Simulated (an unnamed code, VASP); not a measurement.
## One calculation of MgCd2SO2, two programs

```
Mg Cd S O
1.0
     3.55629    0.00000    0.00000
    -1.77814    3.07984    0.00000
     0.00000    0.00000    9.78048
Mg Cd S O
1 2 1 2
Direct
  0.00000 0.00000 0.00000
  0.33333 0.66667 0.68979
  0.66667 0.33333 0.31021
  0.00000 0.00000 0.50000
  0.00000 0.00000 0.81059
  0.00000 0.00000 0.18941
```

Alike in both runs: functional PBE; k mesh 6 × 6 × 4; occupations gaussian, width 0.1 eV; no spin polarisation.

The unnamed code relaxed the structure, and its values are those at the end. VASP's run is a single point on that final structure, the one shown.

|  | VASP | unnamed code |
| --- | --- | --- |
| version | VASP 6.6.1 | unnamed code |
| potentials or method | VASP PAW PBE potentials, release 64 (Mg, Cd, S, O) | scalar-relativistic, plane waves, PAW |
| plane-wave cutoff (eV) | 520 | 420 |
| valence electrons in the cell | 44 | 68 |

The unnamed code gave:

| Item | Value |
| --- | --- |
| gap on the k mesh at the Fermi level (eV) | none |
| pressure (GPa) | -0.1 |
| rms of the force components (eV/Å) | 0.002 |

Question: What did VASP give for the same quantities?

Answer: gap on the k mesh at the Fermi level (eV): none; pressure (GPa): 0.3; rms of the force components (eV/Å): 0.016.

A gap of «none» marks a metal or a gap that the smearing closes. VASP's potentials hold 44 valence electrons a cell and the unnamed code's 68, so a difference there can come from the potentials and not from the codes.

Run times:

- unnamed code: 6.3 min of wall time on 1 thread of an Intel Xeon at 2.5 GHz (Skylake/Cascade Lake), started by `dft run input.yaml --threads 1 --pin off --max-ram 2560MiB --backend cpu --events-out ev --progress --plain --runs-dir out`.

Each time is that of a single run on a shared host, so it is rough. The unnamed code's time covers its whole relaxation, of 26 steps. The unnamed code was a development build. These times show the scale of the cost.
